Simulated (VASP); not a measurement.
# AlSn (Cm) in VASP: single point with PBE

Aim: the single point of AlSn with PBE.

All numbers are computed with VASP 6.6.1; they aren't measurements. Logs are shortened: lines on timing, memory, paths and dates and some standing lists are left out, and cuts for length are marked.

## 1. The cell of the first run

It takes space group Cm (No. 8, monoclinic). The conventional cell has a = 7.271 Å, b = 4.198 Å, c = 3.307 Å, α = 90.00°, β = 90.00°, γ = 90.00°. Within 3.4 Å of Al (site symmetry m) lie 6 Sn at 2.58 to 3.18 Å and 2 Al at 3.31 Å. Within 3.4 Å of Sn (site symmetry m) lie 6 Al at 2.58 to 3.18 Å and 2 Sn at 3.31 Å.

## 2. Single point, PBE (shortest bond scaled by 0.88)

INCAR reads:

```
  PREC = Accurate
  ENCUT = 520
  EDIFF = 1E-6
  ISMEAR = -1
  SIGMA = 0.05
  LREAL = False
  LASPH = True
  NELM = 60
  ALGO = Normal
  ISIF = 2
  LWAVE = False
  LCHARG = True
  GGA = PE
  LELF = True
  LVHAR = True
  NBANDS = 16
```

KPOINTS reads:

```
Automatic mesh
0
Gamma
  8 8 9
```

POSCAR reads:

```
AlSn
1.0
    4.1981056157      0.0000000000      0.0000000000
   -2.0990528078      3.6356661109      0.0000000000
    0.0000000000      0.0000000000      3.3068470000
Al Sn
1 1
Direct
   -0.0400000000     -0.0200000000     -0.0300000000
    0.3733333333      0.6866666667      0.5300000000
```

Potentials or basis: VASP PAW PBE potentials, release 64 (Al, Sn_d).

Run with:

```sh
$ cat potpaw_PBE.64/Al/POTCAR potpaw_PBE.64/Sn_d/POTCAR > POTCAR
$ mpirun -np 1 vasp_std > vasp.out
```

OUTCAR:

```text
PREC = Accurate
   ENCUT = 520
   EDIFF = 1E-6
   ISMEAR = -1
   LREAL = False
   LASPH = True
   NELM = 60
   ISIF = 2
   GGA = PE

 ion  position               nearest neighbor table
   1  0.960  0.980  0.970-   2 2.58   2 2.82   2 2.96   2 2.96   2 3.18   2 3.18
   2  0.373  0.687  0.530-   1 2.58   1 2.82   1 2.96   1 2.96   1 3.18   1 3.18

  LATTYP: Found a hexagonal cell.
 ALAT       =     4.1981056157
 C/A-ratio  =     0.7876998110

  Lattice vectors:

 A1 = (   4.1981056157,   0.0000000000,   0.0000000000)
 A2 = (  -2.0990528078,   3.6356661109,   0.0000000000)
 A3 = (   0.0000000000,   0.0000000000,   3.3068470000)

Analysis of symmetry for initial positions (statically):
=====================================================================
 Subroutine PRICEL returns:
 Original cell was already a primitive cell.

 Routine SETGRP: Setting up the symmetry group for a
 hexagonal supercell.

 Subroutine GETGRP returns: Found  2 space group operations
 (whereof  2 operations were pure point group operations)
 out of a pool of 24 trial point group operations.

The static configuration has the point symmetry C_1h.

Analysis of symmetry for dynamics (positions and initial velocities):
=====================================================================
 Subroutine PRICEL returns:
 Original cell was already a primitive cell.

 Routine SETGRP: Setting up the symmetry group for a
 hexagonal supercell.

 Subroutine GETGRP returns: Found  2 space group operations
 (whereof  2 operations were pure point group operations)
 out of a pool of 24 trial point group operations.

The dynamic configuration has the point symmetry C_1h.

 Subroutine INISYM returns: Found  2 space group operations
 (whereof  2 operations are pure point group operations),
 and found     1 'primitive' translations

----------------------------------------------------------------------------------------

                                     Primitive cell

  volume of cell :      50.4721

  direct lattice vectors                    reciprocal lattice vectors
     4.198105616  0.000000000  0.000000000     0.238202678  0.137526380  0.000000000
    -2.099052808  3.635666111  0.000000000     0.000000000  0.275052760  0.000000000
     0.000000000  0.000000000  3.306847000     0.000000000  0.000000000  0.302402863

  length of vectors
     4.198105616  4.198105616  3.306847000     0.275052760  0.275052760  0.302402863

  position of ions in fractional coordinates (direct lattice)
     0.960000000  0.980000000  0.970000000
     0.373333333  0.686666667  0.530000000

  ion indices of the primitive-cell ions
   primitive index   ion index
                 1           1
                 2           2

----------------------------------------------------------------------------------------

 KPOINTS: Automatic mesh

Automatic generation of k-mesh.
 Grid dimensions read from file:
 generate k-points for:    8    8    9

 Generating k-lattice:

  Cartesian coordinates                     Fractional coordinates (reciprocal lattice)
     0.029775335  0.017190798  0.000000000     0.125000000  0.000000000  0.000000000
     0.000000000  0.034381595  0.000000000     0.000000000  0.125000000  0.000000000
     0.000000000  0.000000000  0.033600318     0.000000000  0.000000000  0.111111111

  Length of vectors
     0.034381595  0.034381595  0.033600318

  Shift w.r.t. Gamma in fractional coordinates (k-lattice)
     0.000000000  0.000000000  0.000000000

 Subroutine IBZKPT returns following result:
 ===========================================

 Found    165 irreducible k-points:

 Following reciprocal coordinates:
            Coordinates               Weight
  0.000000  0.000000  0.000000      1.000000
  0.125000  0.000000  0.000000      2.000000
  0.000000  0.125000  0.000000      4.000000
  0.250000  0.000000  0.000000      2.000000
  0.000000  0.250000  0.000000      4.000000
  0.375000  0.000000  0.000000      2.000000
[... 16 lines left out ...]
  0.125000  0.000000  0.111111      2.000000
  0.000000  0.125000  0.111111      4.000000
 [... further k-points ...]
   k-points           NKPTS =    165   k-points in BZ     NKDIM =    165   number of bands    NBANDS=     16
   number of dos      NEDOS =    301   number of ions     NIONS =      2
   total plane-waves  NPLWV =  28672
   dimension x,y,z NGX =    32 NGY =   32 NGZ =   28
   dimension x,y,z NGXF=    64 NGYF=   64 NGZF=   56
   ions per type =               1   1
   NGX,Y,Z   is equivalent  to a cutoff of  12.67, 12.67, 14.08 a.u.
   NGXF,Y,Z  is equivalent  to a cutoff of  25.34, 25.34, 28.15 a.u.
 SYSTEM =  unknown system
   PREC   = accura    normal or accurate (medium, high low for compatibility)
   ISTART =      0    job   : 0-new  1-cont  2-samecut
   ICHARG =      2    charge: 1-file 2-atom 10-const
   ISPIN  =      1    spin polarized calculation?
   LNONCOLLINEAR =      F non collinear calculations
   LSORBIT =      F    spin-orbit coupling
   LASPH  =      T    aspherical Exc in radial PAW
   ENCUT  =  520.0 eV  38.22 Ry    6.18 a.u.   7.81  7.81  6.15*2*pi/ulx,y,z
   NELM   =     60;   NELMIN=  2; NELMDL= -5     # of ELM steps
   EDIFF  = 0.1E-05   stopping-criterion for ELM
   LREAL  =      F    real-space projection
   EDIFFG = 0.1E-04   stopping-criterion for IOM
   NSW    =      0    number of steps for IOM
   IBRION =     -1    ionic relax: 0-MD 1-quasi-New 2-CG
   NFREE  =      0    steps in history (QN), initial steepest desc. (CG)
   ISIF   =      2    stress and relaxation
   ISYM   =      2    0-nonsym 1-usesym 2-fastsym
   POTIM  = 0.5000    time-step for ionic-motion
   TEBEG  =    0.0;   TEEND  =   0.0 temperature during run
   PSTRESS=    0.0 pullay stress
   NELECT =      17.0000    total number of electrons
   NUPDOWN=      -1.0000    fix difference up-down
   EMIN   =  10.00;   EMAX   =-10.00  energy-range for DOS
   EFERMI =   0.00;   METHOD = LEGACY
   ISMEAR =    -1;   SIGMA  =   0.05  broadening in eV -4-tet -1-fermi 0-gaus
   EFERMI_NEDOS =   21; number of points for ismear=-14 and -15
   IALGO  =     38    algorithm
   IMIX   =      4    mixing-type and parameters
     AMIX     =   0.40;   BMIX     =  1.00
     AMIX_MAG =   1.60;   BMIX_MAG =  1.00
  volume/ion in A,a.u.               =      25.24       170.30
  Fermi-wavevector in a.u.,A,eV,Ry     =   1.139044  2.152482 17.652500  1.297422
  Thomas-Fermi vector in A             =   2.275748
   LORBIT       =      0    0 simple, 1 ext, 2 COOP (PROOUT), +10 PAW based schemes
   GGA     = PE    functional components
   LHFCALC =     F    Hartree Fock is set to
   AEXX    =    0.0000 exact exchange contribution
   IVDW    =     0    specifies the selected vdW correction
   LEPSILON=     F    determine dielectric tensor
   LRPA    =     F    only Hartree local field effects (RPA)
 non-spin polarized calculation
  energy-cutoff  :      520.00
  volume of cell :       50.47
 maximum number of plane-waves:      1377
   NGX = 15   NGY = 15   NGZ = 13

 number of electron      17.0000007 magnetization

 Free energy of the ion-electron system (eV)
  ---------------------------------------------------
  ext. energy  EPLUGINS =         0.00000000
  ---------------------------------------------------
  free energy    TOTEN  =        -6.94606157 eV

  energy without entropy =       -6.93812444  energy(sigma->0) =       -6.94209301

 E-fermi :   6.3934     XC(G=0):  -9.5514

 val. band max:        6.3828361386   @ k =   0.1250   0.0000   0.1111
 cond. band min:       6.3945603691   @ k =   0.0000   0.0000   0.2222
 fundamental gap:      0.0117242305
 Fermi energy:         6.3933519425

 k-point     1 :       0.0000    0.0000    0.0000
  band No.  band energies     occupation
      1     -15.0011      2.00000
      2     -14.8979      2.00000
      3     -14.8772      2.00000
      4     -14.8667      2.00000
      5     -14.8662      2.00000
      6      -4.1030      2.00000
[... 8 lines left out ...]
     15      18.2050      0.00000
     16      18.8241      0.00000

 k-point     2 :       0.1250    0.0000    0.0000
  band No.  band energies     occupation
      1     -15.0000      2.00000
      2     -14.8983      2.00000
      3     -14.8742      2.00000
      4     -14.8669      2.00000
      5     -14.8666      2.00000
      6      -3.9368      2.00000
[... 8 lines left out ...]
     15      16.7209      0.00000
     16      18.6763      0.00000

 k-point     3 :       0.0000    0.1250    0.0000
  band No.  band energies     occupation
      1     -14.9998      2.00000
      2     -14.8973      2.00000
      3     -14.8767      2.00000
      4     -14.8674      2.00000
      5     -14.8653      2.00000
      6      -3.9484      2.00000
[... 8 lines left out ...]
     15      17.0547      0.00000
     16      18.6840      0.00000

 k-point     4 :       0.2500    0.0000    0.0000
  band No.  band energies     occupation
      1     -14.9976      2.00000
      2     -14.8994      2.00000
      3     -14.8682      2.00000
      4     -14.8677      2.00000
      5     -14.8662      2.00000
      6      -3.4469      2.00000
[... 8 lines left out ...]
     15      15.8579      0.00000
     16      17.5988      0.00000

 k-point     5 :       0.0000    0.2500    0.0000
  band No.  band energies     occupation
      1     -14.9968      2.00000
      2     -14.8966      2.00000
      3     -14.8759      2.00000
      4     -14.8692      2.00000
      5     -14.8620      2.00000
      6      -3.5031      2.00000
[... 8 lines left out ...]
     15      15.7228      0.00000
     16      17.8102      0.00000

 k-point     6 :       0.3750    0.0000    0.0000
  band No.  band energies     occupation
      1     -14.9954      2.00000
      2     -14.9006      2.00000
      3     -14.8686      2.00000
      4     -14.8684      2.00000
      5     -14.8594      2.00000
      6      -2.6864      2.00000
[... 8 lines left out ...]
     15      15.7021      0.00000
     16      17.9346      0.00000
[... 267 lines left out ...]
 k-point    21 :      -0.2500   -0.3750    0.0000
  band No.  band energies     occupation
      1     -14.9919      2.00000
      2     -14.8966      2.00000
      3     -14.8716      2.00000
      4     -14.8696      2.00000
      5     -14.8599      2.00000
      6      -2.1194      2.00000
[... 8 lines left out ...]
     15      15.3391      0.00000
     16      16.0464      0.00000

 k-point    22 :       0.0000    0.0000    0.1111
  band No.  band energies     occupation
      1     -14.9804      2.00000
      2     -14.9019      2.00000
      3     -14.8765      2.00000
      4     -14.8737      2.00000
      5     -14.8691      2.00000
      6      -3.9309      2.00000
[... 8 lines left out ...]
     15      16.7684      0.00000
     16      17.2534      0.00000

 k-point    23 :       0.1250    0.0000    0.1111
  band No.  band energies     occupation
      1     -14.9793      2.00000
      2     -14.9023      2.00000
      3     -14.8749      2.00000
      4     -14.8725      2.00000
      5     -14.8697      2.00000
      6      -3.7650      2.00000
[... 8 lines left out ...]
     15      15.4043      0.00000
     16      17.2291      0.00000

 k-point    24 :       0.0000    0.1250    0.1111
  band No.  band energies     occupation
      1     -14.9791      2.00000
      2     -14.9015      2.00000
      3     -14.8763      2.00000
      4     -14.8742      2.00000
      5     -14.8681      2.00000
      6      -3.7764      2.00000
[... 8 lines left out ...]
     15      15.7781      0.00000
     16      16.7994      0.00000

 [... further k-points ...]
[... 5 lines left out ...]
  --------------------------------------------------------------------------------------
  -------------------------------------------------------------------------------------
  Total        1.4292416     -0.0435006      0.6736530      1.2754321      0.4758098      0.8241266
  in kB       45.3695823     -1.3808736     21.3843170     40.4870825     15.1040185     26.1609225
  external PRESSURE =      21.7910086 kB  Pullay stress =       0.0000000 kB

 VOLUME and BASIS-vectors are now :
 -----------------------------------------------------------------------------
  energy-cutoff  :      520.00
  volume of cell :       50.47
      direct lattice vectors                 reciprocal lattice vectors
     4.198105616  0.000000000  0.000000000     0.238202678  0.137526380  0.000000000
    -2.099052808  3.635666111  0.000000000     0.000000000  0.275052760  0.000000000
     0.000000000  0.000000000  3.306847000     0.000000000  0.000000000  0.302402863

 POSITION                                       TOTAL-FORCE (eV/Angst)
 -----------------------------------------------------------------------------------
      1.97311      3.56295      3.20764         1.359051      0.784648      0.481691
      0.12594      2.49649      1.75263        -1.359051     -0.784648     -0.481691
 -----------------------------------------------------------------------------------
    total drift:                                0.000450      0.000260      0.000105

  FREE ENERGIE OF THE ION-ELECTRON SYSTEM (eV)
  ---------------------------------------------------
  free  energy   TOTEN  =        -6.9460615656 eV

  energy  without entropy=       -6.9381244447  energy(sigma->0) =       -6.94209301
```

Run time: 2.8 min. Hardware: 1 thread of AMD EPYC 7R13, shared host; peak memory 0.24 GiB.

What came out:

| Quantity | Value |
| --- | --- |
| Free energy | -6.9461 eV |
| Pressure | 2.2 GPa |
| Largest force | 1.642 eV/Å |

Forces on the atoms (eV/Å):
```
Al   1.359  0.785  0.482
Sn  -1.359 -0.785 -0.482
```

Caveat: the cell differs from its parent crystal (shortest bond scaled by 0.88); spin-orbit coupling is left out, which moves the levels of the heavy elements; forces of over 1 eV/Å act on the atoms, so gaps and moduli don't describe the material at rest.
